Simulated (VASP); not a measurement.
BaO:

```
Ba O
1.0
     0.00000    2.68213    2.68213
     2.68213    0.00000    2.68213
     2.68213    2.68213    0.00000
Ba O
1 1
Direct
  0.00000 0.00000 0.00000
  0.50000 0.50000 0.50000
```

This cell differs from its parent crystal: strain -3.2%.

Base run:

```yaml
Program: VASP 6.6.1
Functional: PBE
Potentials_or_basis: VASP PAW PBE potentials, release 64 (Ba_sv, O)
Cutoff: 600 eV
k_mesh: 8 × 8 × 8
Occupations: fermi-dirac, width 0.02 eV
Spin: no spin polarisation
```

Its results: band gap on the k mesh 1.59 eV; pressure 12.8 GPa.

Task: The run is repeated on the same cell with these changes: functional from PBE to r2SCAN; cutoff from 600 eV to 660 eV; occupations from fermi-dirac, width 0.02 eV to gaussian, width 0.01 eV. What comes out?

Result: Band gap on the k mesh 1.92 eV; pressure 11.8 GPa.

Caveats: the cell stands under pressure; spin-orbit coupling is left out, which moves the levels of the heavy elements; the PAW data sets were made with another functional, which shifts forces and pressure a little (at least some runs).

A k mesh can miss the band edges.

Wall time of the runs with 2 atoms in the input: PBE single point, 26 s; r2SCAN single point, 95 s. They ran on one MPI rank of Intel Xeon 8259CL. Launch command: `mpirun -np 1 vasp_std > vasp.out`. The times give a sense of scale, and aren't a controlled comparison. The hosts were shared, so the times are rough.
